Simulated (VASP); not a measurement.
# Ag (Fm-3m) in VASP: notebook, part 2 of 2

VASP 6.6.1. The steps go on from the part before.

## (4) Single point, PBEsol

File INCAR:

```
ALGO = Normal ; EDIFF = 1E-6
ENCUT = 500 ; GGA = PS
GGA_COMPAT = F ; ISIF = 2
ISMEAR = -1 ; LASPH = T
LCHARG = T ; LELF = T
LREAL = F ; LVHAR = T
LWAVE = F ; NBANDS = 12
NELM = 120 ; PREC = Accurate
SIGMA = 0.1
```

File KPOINTS:

```
k-points
0
Gamma
  20 20 20
```

File POSCAR:

```
Ag
1.0
    0.0000000000      2.0271315773      2.0271315773
    2.0271315773      0.0000000000      2.0271315773
    2.0271315773      2.0271315773      0.0000000000
Ag
1
Direct
    0.0000000000      0.0000000000      0.0000000000
```

Potentials or basis: VASP PAW PBE potentials, release 64 (Ag).

Run with:

```sh
cat potpaw_PBE.64/Ag/POTCAR > POTCAR
mpirun -np 1 vasp_std > vasp.out
```

OUTCAR:

```text
EDIFF = 1E-6
   ENCUT = 500
   GGA = PS
   ISIF = 2
   ISMEAR = -1
   LASPH = T
   LREAL = F
   NELM = 120
   PREC = Accurate

 ion  position               nearest neighbor table
   1  0.000  0.000  0.000-

  LATTYP: Found a face centered cubic cell.
 ALAT       =     4.0542631546

  Lattice vectors:

 A1 = (   0.0000000000,   2.0271315773,   2.0271315773)
 A2 = (   2.0271315773,   0.0000000000,   2.0271315773)
 A3 = (   2.0271315773,   2.0271315773,   0.0000000000)

Analysis of symmetry for initial positions (statically):
=====================================================================
 Subroutine PRICEL returns:
 Original cell was already a primitive cell.

 Routine SETGRP: Setting up the symmetry group for a
 face centered cubic supercell.

 Subroutine GETGRP returns: Found 48 space group operations
 (whereof 48 operations were pure point group operations)
 out of a pool of 48 trial point group operations.

The static configuration has the point symmetry O_h .

Analysis of symmetry for dynamics (positions and initial velocities):
=====================================================================
 Subroutine PRICEL returns:
 Original cell was already a primitive cell.

[... 158 lines left out ...]
 Fermi energy:         8.5502230568

 k-point     1 :       0.0000    0.0000    0.0000
  band No.  band energies     occupation
      1       0.5539      2.00000
      2       3.7016      2.00000
      3       3.7016      2.00000
      4       3.7016      2.00000
      5       4.7921      2.00000
      6       4.7921      2.00000
      7      24.5912      0.00000
      8      28.3009      0.00000
      9      28.3009      0.00000
     10      28.3009      0.00000
     11      33.1796      0.00000
     12      34.4600      0.00000
[... 331 lines left out ...]
 k-point    24 :      -0.3500    0.0500    0.0000
  band No.  band energies     occupation
      1       2.1580      2.00000
      2       3.7582      2.00000
      3       3.8014      2.00000
      4       5.0831      2.00000
      5       5.2541      2.00000
      6       6.1960      2.00000
      7      15.4818      0.00000
      8      24.1873      0.00000
      9      26.3146      0.00000
     10      27.9421      0.00000
     11      31.5408      0.00000
     12      31.7862      0.00000

 [... further k-points ...]
[... 5 lines left out ...]
  --------------------------------------------------------------------------------------
  -------------------------------------------------------------------------------------
  Total       -0.0187666     -0.0187666     -0.0187666     -0.0000000      0.0000000     -0.0000000
  in kB       -1.8047641     -1.8047641     -1.8047641     -0.0000000      0.0000000     -0.0000000
  external PRESSURE =      -1.8047641 kB  Pullay stress =       0.0000000 kB

 VOLUME and BASIS-vectors are now :
 -----------------------------------------------------------------------------
  energy-cutoff  :      500.00
  volume of cell :       16.66
      direct lattice vectors                 reciprocal lattice vectors
     0.000000000  2.027131577  2.027131577    -0.246653945  0.246653945  0.246653945
     2.027131577  0.000000000  2.027131577     0.246653945 -0.246653945  0.246653945
     2.027131577  2.027131577  0.000000000     0.246653945  0.246653945 -0.246653945

 POSITION                                       TOTAL-FORCE (eV/Angst)
 -----------------------------------------------------------------------------------
      0.00000      0.00000      0.00000         0.000000      0.000000      0.000000
 -----------------------------------------------------------------------------------
    total drift:                               -0.000000      0.000000     -0.000000

  FREE ENERGIE OF THE ION-ELECTRON SYSTEM (eV)
  ---------------------------------------------------
  free  energy   TOTEN  =        -3.3149471542 eV

  energy  without entropy=       -3.3075519071  energy(sigma->0) =       -3.31124953
```

OSZICAR:

```text
N       E                     dE             d eps       ncg     rms          rms(c)
DAV:   1     0.498076030727E+02    0.49808E+02   -0.53632E+03  6192   0.805E+02
DAV:   2    -0.288510593019E+01   -0.52693E+02   -0.49872E+02  7124   0.190E+02
DAV:   3    -0.367151861581E+01   -0.78641E+00   -0.78543E+00  7244   0.247E+01
DAV:   4    -0.367377496809E+01   -0.22564E-02   -0.22562E-02  7092   0.139E+00
DAV:   5    -0.367379169824E+01   -0.16730E-04   -0.16730E-04  7284   0.107E-01    0.590E+00
DAV:   6    -0.333000945391E+01    0.34378E+00   -0.13717E+00  6660   0.104E+01    0.351E+00
DAV:   7    -0.331918384978E+01    0.10826E-01   -0.12025E-02  7128   0.102E+00    0.198E+00
DAV:   8    -0.331493800342E+01    0.42458E-02   -0.76000E-04  7064   0.189E-01    0.106E-01
DAV:   9    -0.331494558398E+01   -0.75806E-05   -0.99770E-06  7088   0.229E-02    0.203E-02
DAV:  10    -0.331494739484E+01   -0.18109E-05   -0.23720E-06  7256   0.123E-02    0.490E-03
DAV:  11    -0.331494715420E+01    0.24064E-06   -0.80256E-08  3768   0.236E-03
   1 F= -.33149472E+01 E0= -.33112495E+01  d E =-.739525E-02
```

stdout:

```text
POSCAR found type information on POSCAR Ag
 POSCAR found :  1 types and       1 ions
 scaLAPACK will be used
 -----------------------------------------------------------------------------
|                                                                             |
|                                                                             |
|     You enforced a specific xc type in the INCAR file but a different       |
|     I HOPE YOU KNOW WHAT YOU ARE DOING!                                     |
|                                                                             |
 -----------------------------------------------------------------------------

 LDA part: xc-table for (Slater+PW92), standard interpolation
 POSCAR, INCAR and KPOINTS ok, starting setup
 FFT: planning ... GRIDC
 FFT: planning ... GRID_SOFT
 FFT: planning ... GRID
 WAVECAR not read
 entering main loop
```

Wall time 26 s (1 thread of Intel Xeon (Emerald Rapids), shared host); peak memory 0.18 GiB.

Results:

```yaml
Free_energy: -3.3149 eV
Pressure: -0.2 GPa
Band_gap_on_the_k_mesh: zero (an odd number of electrons rules out a gap without spin polarisation)
```

Levels at points of the mesh, in eV from the Fermi level:
| k point | band 2 | band 3 | band 4 | band 5 | band 6 | band 7 | band 8 | band 9 | band 10 | band 11 |
| --- | --- | --- | --- | --- | --- | --- | --- | --- | --- | --- |
| (0.00, 0.00, 0.00) | -4.85 | -4.85 | -4.85 | -3.76 | -3.76 | 16.04 | 19.75 | 19.75 | 19.75 | 24.63 |
| (0.50, 0.00, 0.00) | -4.87 | -4.87 | -2.93 | -2.93 | -0.52 | 3.72 | 15.28 | 18.06 | 18.06 | 23.16 |
| (0.50, 0.50, 0.00) | -6.42 | -2.96 | -2.71 | -2.71 | 1.53 | 6.91 | 10.73 | 10.73 | 17.45 | 17.53 |

Caveat: the PAW data sets were made with another functional, which shifts forces and pressure a little.

## (5) Relaxation of cell and atoms, PBEsol

File INCAR:

```
SYSTEM = Ag
PREC = Accurate
ENCUT = 500
EDIFF = 1E-7
ISMEAR = -1
SIGMA = 0.1
LREAL = .FALSE.
LASPH = .TRUE.
NELM = 120
ALGO = Normal
ISIF = 3
LWAVE = .FALSE.
LCHARG = .FALSE.
GGA = PS
IBRION = 2
NSW = 80
EDIFFG = -0.02
GGA_COMPAT = .FALSE.
NELMIN = 4
```

File KPOINTS:

```
Automatic mesh
0
G
  20 20 20
  0 0 0
```

POSCAR is that of step 4.

Run with:

```sh
cat potpaw_PBE.64/Ag/POTCAR > POTCAR
mpirun -np 1 vasp_std > vasp.out
```

Wall time 24 s (1 thread of Intel Xeon 8481C, shared host); peak memory 0.17 GiB.

Results (log left out):

* Free energy: -3.3149 eV
* Pressure after relaxing: -0.2 GPa
* Band gap on the k mesh: zero (an odd number of electrons rules out a gap without spin polarisation)

Final structure:
```
Ag
1.0
     0.00000    2.02713    2.02713
     2.02713    0.00000    2.02713
     2.02713    2.02713    0.00000
Ag
1
Direct
  0.00000 0.00000 0.00000
```

Levels at points of the mesh, in eV from the Fermi level:
```tsv
k point	band 2	band 3	band 4	band 5	band 6	band 7	band 8	band 9
(0.00, 0.00, 0.00)	-4.85	-4.85	-4.85	-3.76	-3.76	16.04	19.75	19.75
(0.50, 0.00, 0.00)	-4.87	-4.87	-2.93	-2.93	-0.52	3.72	15.28	18.06
(0.50, 0.50, 0.00)	-6.42	-2.96	-2.71	-2.71	1.53	6.91	10.73	10.73
```

Caveat: the PAW data sets were made with another functional, which shifts forces and pressure a little.

## (6) Summary

| task | cell | gap on the mesh (eV) | pressure (GPa) | relaxed volume (Å³/atom) |
| --- | --- | --- | --- | --- |
| single point | a = 2.867 Å, angles 60.0°, 1 atom | none | -0.2 | - |
| relaxation of cell and atoms | relaxed from a = 2.892 Å, angles 60.0°, 1 atom | none | 0.0 | 16.63 |
| relaxation of cell and atoms | relaxed from a = 2.867 Å, angles 60.0°, 1 atom | none | -0.2 | 16.66 |

Alike in all rows: level PBEsol; potentials or basis VASP PAW PBE potentials, release 64 (Ag); no spin polarisation; k mesh 20 × 20 × 20; cutoff (eV) 500; smearing fermi-dirac 0.1 eV.

Caveats: the PAW data sets were made with another functional, which shifts forces and pressure a little.

Total energies depend on the potentials used, so only differences within one code and one set of settings carry meaning.
